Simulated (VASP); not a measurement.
Crystal: Ag2O.

```xyz
6
Lattice="4.7180 0.0000 0.0000 0.0000 4.7180 0.0000 0.0000 0.0000 4.7180" Properties=species:S:1:pos:R:3 pbc="T T T"
Ag    1.1795    1.1795    1.1795
Ag    1.1795    3.5385    3.5385
Ag    3.5385    3.5385    1.1795
Ag    3.5385    1.1795    3.5385
O     0.0000    0.0000    0.0000
O     2.3590    2.3590    2.3590
```

```yaml
Program: VASP 6.6.1
Task: relaxation of volume and atoms at fixed shape
Functional: LDA
Potentials_or_basis: VASP PAW LDA potentials, release 64 (Ag, O)
Cutoff: 600 eV
k_mesh: 4 × 4 × 4
Occupations: methfessel-paxton, width 0.01 eV
Spin: no spin polarisation
```

At the start: pressure -4.6 GPa; volume 17.50 Å³/atom.

Q: Where does the relaxation end?

A: Over 3 steps the energy falls by 13.2 meV/atom and the volume is 16.64 Å³/atom (-5.0 %); space group Pn-3m (No. 224, to 0.1 Å) before and after.

Step by step:
```
step  energy change (eV)  largest force (eV/Å)  pressure (GPa)  volume (Å³)
   1              0.0000                0.0000           -4.63       105.02
   2             -0.0615                0.0000            2.54        97.53
   3             -0.0792                0.0000            0.00        99.81
```

Final structure:
```cif
data_structure
_symmetry_space_group_name_H-M 'P 1'
_symmetry_Int_Tables_number 1
_cell_length_a 4.6387
_cell_length_b 4.6387
_cell_length_c 4.6387
_cell_angle_alpha 90.000
_cell_angle_beta 90.000
_cell_angle_gamma 90.000
_cell_volume 99.81
loop_
_atom_site_label
_atom_site_type_symbol
_atom_site_fract_x
_atom_site_fract_y
_atom_site_fract_z
_atom_site_occupancy
Ag1 Ag 0.25000 0.25000 0.25000 1
Ag2 Ag 0.25000 0.75000 0.75000 1
Ag3 Ag 0.75000 0.75000 0.25000 1
Ag4 Ag 0.75000 0.25000 0.75000 1
O1 O 0.00000 0.00000 0.00000 1
O2 O 0.50000 0.50000 0.50000 1
```

Timing: the LDA cell relaxation behind this (6 atoms in its input) needed 81 s (wall time) on one MPI rank of Intel Xeon Platinum 8259CL (Skylake/Cascade Lake). Launch command: `mpirun -np 1 vasp_std > vasp.out`. The host was shared with other jobs.
